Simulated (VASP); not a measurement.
# Si2BiTe5 (P3m1) in VASP: a series of runs

Runs on Si2BiTe5. Level: PBE. Tasks: relaxation of shape and atoms at fixed volume, single point.

All numbers are computed with VASP 6.6.1; they aren't measurements. Logs are shortened: lines on timing, memory, paths and dates and some standing lists are left out, and cuts for length are marked.

## Step 1: The cell of the first run

Symmetry: P3m1, No. 156, trigonal system. The conventional cell has a = 3.958 Å, b = 3.958 Å, c = 17.026 Å, α = 90.00°, β = 90.00°, γ = 120.00°. Within 3.6 Å of Si (site symmetry 3m) lie 6 Te at 2.75 to 2.77 Å. Si (site symmetry 3m) has 6 Te at 2.72 to 2.84 Å within 3.6 Å. Within 4.0 Å of Bi (site symmetry 3m) lie 6 Te at 2.99 to 3.31 Å and 6 Bi at 3.96 Å. Te (site symmetry 3m) has 3 Si at 2.77 Å and 12 Te at 3.74 to 3.96 Å within 4.0 Å. Te (site symmetry 3m) has 3 Si at 2.75 Å within 3.6 Å. Within 3.6 Å of Te (site symmetry 3m) lie 3 Si at 2.72 Å. Te (site symmetry 3m) has 3 Si at 2.84 Å and 3 Bi at 3.31 Å within 3.7 Å. Te (site symmetry 3m) has 3 Bi at 2.99 Å and 9 Te at 3.74 to 3.96 Å within 4.0 Å.

## Step 2: Relaxation of shape and atoms at fixed volume, PBE (28.87 Å³/atom)

INCAR

```
  ALGO = Normal
  EDIFF = 1E-7
  EDIFFG = -0.01
  ENCUT = 600
  GGA = PE
  IBRION = 2
  ISIF = 4
  ISMEAR = 0
  LASPH = T
  LCHARG = F
  LREAL = F
  LWAVE = F
  NELM = 60
  NSW = 50
  PREC = Accurate
  SIGMA = 0.1
```

KPOINTS

```
k-points
0
Gamma
  12 12 2
```

POSCAR

```
Si2BiTe5
1.0
    3.9576770288      0.0000000000      0.0000000000
   -1.9788385144      3.4274488469      0.0000000000
    0.0000000000      0.0000000000     17.0257771267
Si Bi Te
2 1 5
Direct
    0.0000000000      0.0000000000      0.7154350833
    0.3333333333      0.6666666667      0.0964559294
    0.0000000000      0.0000000000      0.3362721506
    0.6666666667      0.3333333333      0.6237407824
    0.3333333333      0.6666666667      0.8053351384
    0.0000000000      0.0000000000      0.0102758867
    0.6666666667      0.3333333333      0.1958715587
    0.3333333333      0.6666666667      0.4496134706
```

Potentials or basis: VASP PAW PBE potentials, release 64 (Si, Bi_d, Te).

The run is started by

```sh
$ cat potpaw_PBE.64/Si/POTCAR potpaw_PBE.64/Bi_d/POTCAR potpaw_PBE.64/Te/POTCAR > POTCAR
$ mpirun -np 1 vasp_std > vasp.out
```

OUTCAR:

```text
EDIFF = 1E-7
   EDIFFG = -0.01
   ENCUT = 600
   GGA = PE
   IBRION = 2
   ISIF = 4
   ISMEAR = 0
   LASPH = T
   LREAL = F
   NELM = 60
   NSW = 50
   PREC = Accurate

 ion  position               nearest neighbor table
   1  0.000  0.000  0.715-   5 2.75   5 2.75   5 2.75   4 2.77   4 2.77   4 2.77
   2  0.333  0.667  0.096-   6 2.72   6 2.72   6 2.72   7 2.84   7 2.84   7 2.84
   3  0.000  0.000  0.336-   8 2.99   8 2.99   8 2.99   7 3.31   7 3.31   7 3.31
   4  0.667  0.333  0.624-   1 2.77   1 2.77   1 2.77
   5  0.333  0.667  0.805-   1 2.75   1 2.75   1 2.75
   6  0.000  0.000  0.010-   2 2.72   2 2.72   2 2.72
   7  0.667  0.333  0.196-   2 2.84   2 2.84   2 2.84   3 3.31   3 3.31   3 3.31
   8  0.333  0.667  0.450-   3 2.99   3 2.99   3 2.99

  LATTYP: Found a hexagonal cell.
 ALAT       =     3.9576770288
 C/A-ratio  =     4.3019622376

  Lattice vectors:

 A1 = (   3.9576770288,   0.0000000000,   0.0000000000)
 A2 = (  -1.9788385144,   3.4274488469,   0.0000000000)
 A3 = (   0.0000000000,   0.0000000000,  17.0257771267)

Analysis of symmetry for initial positions (statically):
=====================================================================
 Subroutine PRICEL returns:
 Original cell was already a primitive cell.

 Routine SETGRP: Setting up the symmetry group for a
 hexagonal supercell.

 Subroutine GETGRP returns: Found  6 space group operations
 (whereof  6 operations were pure point group operations)
 out of a pool of 24 trial point group operations.

The static configuration has the point symmetry C_3v.

Analysis of symmetry for dynamics (positions and initial velocities):
=====================================================================
 Subroutine PRICEL returns:
 Original cell was already a primitive cell.

 Routine SETGRP: Setting up the symmetry group for a
 hexagonal supercell.

 Subroutine GETGRP returns: Found  6 space group operations
 (whereof  6 operations were pure point group operations)
 out of a pool of 24 trial point group operations.

The dynamic configuration has the point symmetry C_3v.

 Subroutine INISYM returns: Found  6 space group operations
 (whereof  6 operations are pure point group operations),
 and found     1 'primitive' translations

----------------------------------------------------------------------------------------

                                     Primitive cell

  volume of cell :     230.9502

  direct lattice vectors                    reciprocal lattice vectors
     3.957677029  0.000000000  0.000000000     0.252673473  0.145881098  0.000000000
    -1.978838514  3.427448847  0.000000000     0.000000000  0.291762195  0.000000000
     0.000000000  0.000000000 17.025777127     0.000000000  0.000000000  0.058734470

  length of vectors
     3.957677029  3.957677029 17.025777127     0.291762195  0.291762195  0.058734470

  position of ions in fractional coordinates (direct lattice)
     0.000000000  0.000000000  0.715435083
     0.333333333  0.666666667  0.096455929
     0.000000000  0.000000000  0.336272151
     0.666666667  0.333333333  0.623740782
     0.333333333  0.666666667  0.805335138
     0.000000000  0.000000000  0.010275887
     0.666666667  0.333333333  0.195871559
     0.333333333  0.666666667  0.449613471

  ion indices of the primitive-cell ions
   primitive index   ion index
                 1           1
                 2           2
                 3           3
                 4           4
                 5           5
                 6           6
                 7           7
                 8           8

----------------------------------------------------------------------------------------

 KPOINTS: k-points

Automatic generation of k-mesh.
 Grid dimensions read from file:
 generate k-points for:   12   12    2

 Generating k-lattice:

  Cartesian coordinates                     Fractional coordinates (reciprocal lattice)
     0.021056123  0.012156758  0.000000000     0.083333333  0.000000000  0.000000000
     0.000000000  0.024313516  0.000000000     0.000000000  0.083333333  0.000000000
     0.000000000  0.000000000  0.029367235     0.000000000  0.000000000  0.500000000

  Length of vectors
     0.024313516  0.024313516  0.029367235

  Shift w.r.t. Gamma in fractional coordinates (k-lattice)
     0.000000000  0.000000000  0.000000000

 Subroutine IBZKPT returns following result:
 ===========================================

 Found     38 irreducible k-points:

 Following reciprocal coordinates:
            Coordinates               Weight
  0.000000  0.000000  0.000000      1.000000
  0.083333 -0.000000  0.000000      6.000000
  0.166667 -0.000000  0.000000      6.000000
  0.250000 -0.000000  0.000000      6.000000
  0.333333  0.000000  0.000000      6.000000
  0.416667 -0.000000  0.000000      6.000000
[... 16 lines left out ...]
  0.250000 -0.000000  0.500000      6.000000
  0.333333  0.000000  0.500000      6.000000
 [... further k-points ...]
   k-points           NKPTS =     38   k-points in BZ     NKDIM =     38   number of bands    NBANDS=     31
   number of dos      NEDOS =    301   number of ions     NIONS =      8
   total plane-waves  NPLWV = 143360
   dimension x,y,z NGX =    32 NGY =   32 NGZ =  140
   dimension x,y,z NGXF=    64 NGYF=   64 NGZF=  280
   ions per type =               2   1   5
   NGX,Y,Z   is equivalent  to a cutoff of  13.44, 13.44, 13.67 a.u.
   NGXF,Y,Z  is equivalent  to a cutoff of  26.88, 26.88, 27.34 a.u.
 SYSTEM =  unknown system
   PREC   = accura    normal or accurate (medium, high low for compatibility)
   ISTART =      0    job   : 0-new  1-cont  2-samecut
   ICHARG =      2    charge: 1-file 2-atom 10-const
   ISPIN  =      1    spin polarized calculation?
   LNONCOLLINEAR =      F non collinear calculations
   LSORBIT =      F    spin-orbit coupling
   LASPH  =      T    aspherical Exc in radial PAW
   ENCUT  =  600.0 eV  44.10 Ry    6.64 a.u.   7.90  7.90 34.00*2*pi/ulx,y,z
   NELM   =     60;   NELMIN=  2; NELMDL= -5     # of ELM steps
   EDIFF  = 0.1E-06   stopping-criterion for ELM
   LREAL  =      F    real-space projection
   EDIFFG = -.1E-01   stopping-criterion for IOM
   NSW    =     50    number of steps for IOM
   IBRION =      2    ionic relax: 0-MD 1-quasi-New 2-CG
   NFREE  =      1    steps in history (QN), initial steepest desc. (CG)
   ISIF   =      4    stress and relaxation
   ISYM   =      2    0-nonsym 1-usesym 2-fastsym
   POTIM  = 0.5000    time-step for ionic-motion
   TEBEG  =    0.0;   TEEND  =   0.0 temperature during run
   PSTRESS=    0.0 pullay stress
   NELECT =      53.0000    total number of electrons
   NUPDOWN=      -1.0000    fix difference up-down
   EMIN   =  10.00;   EMAX   =-10.00  energy-range for DOS
   EFERMI =   0.00;   METHOD = LEGACY
   ISMEAR =     0;   SIGMA  =   0.10  broadening in eV -4-tet -1-fermi 0-gaus
   EFERMI_NEDOS =   21; number of points for ismear=-14 and -15
   IALGO  =     38    algorithm
   IMIX   =      4    mixing-type and parameters
     AMIX     =   0.40;   BMIX     =  1.00
     AMIX_MAG =   1.60;   BMIX_MAG =  1.00
  volume/ion in A,a.u.               =      28.87       194.82
  Fermi-wavevector in a.u.,A,eV,Ry     =   1.002291  1.894056 13.668252  1.004588
  Thomas-Fermi vector in A             =   2.134769
   LORBIT       =      0    0 simple, 1 ext, 2 COOP (PROOUT), +10 PAW based schemes
   GGA     = PE    functional components
   LHFCALC =     F    Hartree Fock is set to
   AEXX    =    0.0000 exact exchange contribution
   IVDW    =     0    specifies the selected vdW correction
   LEPSILON=     F    determine dielectric tensor
   LRPA    =     F    only Hartree local field effects (RPA)
 conjugate gradient relaxation of ions
 non-spin polarized calculation
 Gauss-broadening in eV      SIGMA  =   0.10
  energy-cutoff  :      600.00
  volume of cell :      230.95
 maximum number of plane-waves:      7764
 NGX is ok and might be reduce to    32

--------------------------------------- Ionic step        1  -------------------------------------------

 number of electron      53.0000004 magnetization

 Free energy of the ion-electron system (eV)
  ---------------------------------------------------
  ext. energy  EPLUGINS =         0.00000000
  ---------------------------------------------------
  free energy    TOTEN  =       -30.19952588 eV

  energy without entropy =      -30.18555160  energy(sigma->0) =      -30.19253874

------------------------ aborting loop because EDIFF is reached ----------------------------------------

  FORCE on cell =-STRESS in cart. coord.  units (eV):
  Direction    XX          YY          ZZ          XY          YZ          ZX
  --------------------------------------------------------------------------------------
  -------------------------------------------------------------------------------------
  Total        2.4018056      2.4018056      2.5340033      0.0000000     -0.0000000     -0.0000000
  in kB       16.6621160     16.6621160     17.5792151      0.0000000     -0.0000000     -0.0000000
  external PRESSURE =      16.9678157 kB  Pullay stress =       0.0000000 kB
[... 107 lines left out ...]
  FREE ENERGIE OF THE ION-ELECTRON SYSTEM (eV)
  ---------------------------------------------------
  free  energy   TOTEN  =       -30.2104854783 eV

  energy  without entropy=      -30.1962079216  energy(sigma->0) =      -30.20334670

[... ionic steps 4 to 18 ...]

--------------------------------------- Ionic step       19  -------------------------------------------

 number of electron      53.0000000 magnetization

------------------------ aborting loop because EDIFF is reached ----------------------------------------

  FORCE on cell =-STRESS in cart. coord.  units (eV):
  Direction    XX          YY          ZZ          XY          YZ          ZX
  --------------------------------------------------------------------------------------
  -------------------------------------------------------------------------------------
  Total        0.8871683      0.8871683      0.8127073     -0.0000000     -0.0000000      0.0000000
  in kB        6.1545783      6.1545783      5.6380184     -0.0000000     -0.0000000      0.0000000
  external PRESSURE =       5.9823916 kB  Pullay stress =       0.0000000 kB
[... 69 lines left out ...]
  energy  without entropy=      -30.2123726140  energy(sigma->0) =      -30.21891942

--------------------------------------- Ionic step       21  -------------------------------------------

 number of electron      53.0000001 magnetization

 Free energy of the ion-electron system (eV)
  ---------------------------------------------------
  ext. energy  EPLUGINS =         0.00000000
  ---------------------------------------------------
  free energy    TOTEN  =       -30.22550654 eV

  energy without entropy =      -30.21238799  energy(sigma->0) =      -30.21894726

 E-fermi :   6.4546     XC(G=0):  -9.4983

 val. band max:        6.4023898386   @ k =   0.3333   0.1667   0.0000
 cond. band min:       6.4577928833   @ k =   0.0833   0.0833   0.5000
 fundamental gap:      0.0554030447
 Fermi energy:         6.4546026677

 k-point     1 :       0.0000    0.0000    0.0000
  band No.  band energies     occupation
      1     -16.7346      2.00000
      2     -16.7346      2.00000
      3     -16.7207      2.00000
      4     -16.7048      2.00000
      5     -16.7048      2.00000
      6      -7.1428      2.00000
[... 805 lines left out ...]
     30       8.4074      0.00000
     31       8.4214      0.00000

 [... further k-points ...]

------------------------ aborting loop because EDIFF is reached ----------------------------------------

  FORCE on cell =-STRESS in cart. coord.  units (eV):
  Direction    XX          YY          ZZ          XY          YZ          ZX
  --------------------------------------------------------------------------------------
  -------------------------------------------------------------------------------------
  Total        0.8882908      0.8882908      0.8876923      0.0000000     -0.0000000      0.0000000
  in kB        6.1623659      6.1623659      6.1582135      0.0000000     -0.0000000      0.0000000
  external PRESSURE =       6.1609818 kB  Pullay stress =       0.0000000 kB
[... 23 lines left out ...]
  FREE ENERGIE OF THE ION-ELECTRON SYSTEM (eV)
  ---------------------------------------------------
  free  energy   TOTEN  =       -30.2255065385 eV

  energy  without entropy=      -30.2123879862  energy(sigma->0) =      -30.21894726

 reached required accuracy - stopping structural energy minimisation
```

Run time: 53 min. Hardware: 1 thread of Intel Xeon Platinum 8488C (Sapphire Rapids), shared host; peak memory 0.62 GiB.

Results:

```
Free energy                  : -30.2255 eV
Energy gained by relaxing    : 3.2 meV/atom
Ionic steps                  : 21
Pressure after relaxing      : 0.6 GPa
Largest force after relaxing : 0.005 eV/Å
Band gap on the k mesh       : zero (an odd number of electrons rules out a gap without spin polarisation)
```

Forces on the atoms (eV/Å):
```
Si   0.000  0.000 -0.003
Si   0.000  0.000  0.001
Bi   0.000  0.000 -0.005
Te   0.000  0.000 -0.001
Te   0.000  0.000  0.003
Te   0.000  0.000 -0.003
Te   0.000  0.000  0.003
Te   0.000  0.000  0.005
```

Step by step:
```csv
step,energy change (eV),largest force (eV/Å),pressure (GPa),volume (Å³)
1,0.0000,0.3032,1.70,230.95
2,-0.0088,0.1337,1.43,230.95
3,-0.0110,0.1290,1.22,230.95
4,-0.0146,0.1064,1.13,230.95
5,-0.0199,0.0787,0.89,230.95
6,-0.0201,0.0963,0.85,230.95
7,-0.0223,0.0577,0.79,230.95
8,-0.0239,0.0665,0.68,230.95
9,-0.0252,0.0426,0.64,230.95
10,-0.0252,0.0437,0.63,230.95
11,-0.0255,0.0149,0.62,230.95
12,-0.0255,0.0191,0.62,230.95
13,-0.0256,0.0105,0.63,230.95
14,-0.0256,0.0117,0.63,230.95
15,-0.0257,0.0106,0.62,230.95
16,-0.0258,0.0211,0.61,230.95
17,-0.0258,0.0419,0.58,230.95
18,-0.0258,0.0301,0.60,230.95
19,-0.0259,0.0270,0.60,230.95
20,-0.0259,0.0161,0.60,230.95
21,-0.0260,0.0055,0.62,230.95
```

Final structure:
```
Si Bi Te
1.0
     3.98589    0.00000    0.00000
    -1.99295    3.45188    0.00000
     0.00000    0.00000   16.78560
Si Bi Te
2 1 5
Direct
  0.00000 0.00000 0.71757
  0.33333 0.66667 0.09259
  0.00000 0.00000 0.33748
  0.66667 0.33333 0.62354
  0.33333 0.66667 0.80959
  0.00000 0.00000 0.00399
  0.66667 0.33333 0.19407
  0.33333 0.66667 0.45418
```

Levels at points of the mesh, in eV from the Fermi level:
| k point | band 24 | band 25 | band 26 | band 27 | band 28 | band 29 |
| --- | --- | --- | --- | --- | --- | --- |
| (0.00, 0.00, 0.00) | -0.57 | -0.39 | -0.39 | 0.76 | 0.98 | 1.77 |
| (0.50, 0.00, 0.00) | -1.20 | -0.98 | -0.64 | -0.63 | -0.29 | 1.12 |
| (0.00, 0.00, 0.50) | -0.36 | -0.36 | 0.01 | 0.29 | 1.14 | 1.77 |
| (0.50, 0.00, 0.50) | -1.35 | -1.09 | -0.59 | -0.53 | -0.42 | 1.27 |

Caveat: spin-orbit coupling is left out, which moves the levels of the heavy elements; this functional lacks dispersion, which binds layers or chains, so the pressure and a relaxed spacing across them are unreliable; an odd number of electrons without spin polarisation forces a metal; a magnetic or distorted state may lie lower.

(Continued in part 2 of 2.)

The gap in the log of VASP goes by the Fermi energy; the results here count the filled bands.